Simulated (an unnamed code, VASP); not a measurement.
TiO in VASP and in the unnamed code

```
Ti O
1.0
     3.05433   -0.05063    0.01186
    -1.57101    2.64985   -0.01394
     0.01267   -0.00987    3.27787
Ti O
1 1
Direct
  0.66200 0.29926 0.96752
  0.94628 0.96835 0.45193
```

Change from the starting cell: kmesh displaced: [8, 8, 6] Gamma-centred.

Alike in both runs: task single point; functional PBEsol; k mesh 8 × 8 × 6; occupations gaussian, width 0.1 eV; no spin polarisation.

|  | VASP | unnamed code |
| --- | --- | --- |
| version | VASP 6.6.1 | unnamed code |
| potentials or method | VASP PAW PBE potentials, release 64 (Ti_sv, O), cutoff 520 eV | scalar-relativistic, plane waves, PAW |
| valence electrons in the cell | 18 | 18 |

|  | VASP | unnamed code | unnamed code less VASP |
| --- | --- | --- | --- |
| gap on the k mesh at the Fermi level (eV) | 0.37 | 0.37 | +0.001 |
| least direct gap on the mesh (eV) | 0.42 | 0.42 | +0.001 |
| rms of the force components (eV/Å) | 0.201 | 0.199 | -0.0029 |

VASP's potentials were made for PBE, not for PBEsol. Atom by atom the forces differ by 0.005 eV/Å (rms over components).

Time and hardware:

- unnamed code: 7.3 s of wall time on 1 thread of an Intel Xeon Platinum 8259CL (Skylake/Cascade Lake), started by `dft run input.yaml --threads 1 --pin off --max-ram 2560MiB --backend cpu --events-out ev --progress --plain --runs-dir out`.

Each time is that of a single run on a host shared with other jobs, which can slow it. A run may also have computed things that aren't shown. The unnamed code was a development build. These times show the scale of the cost.
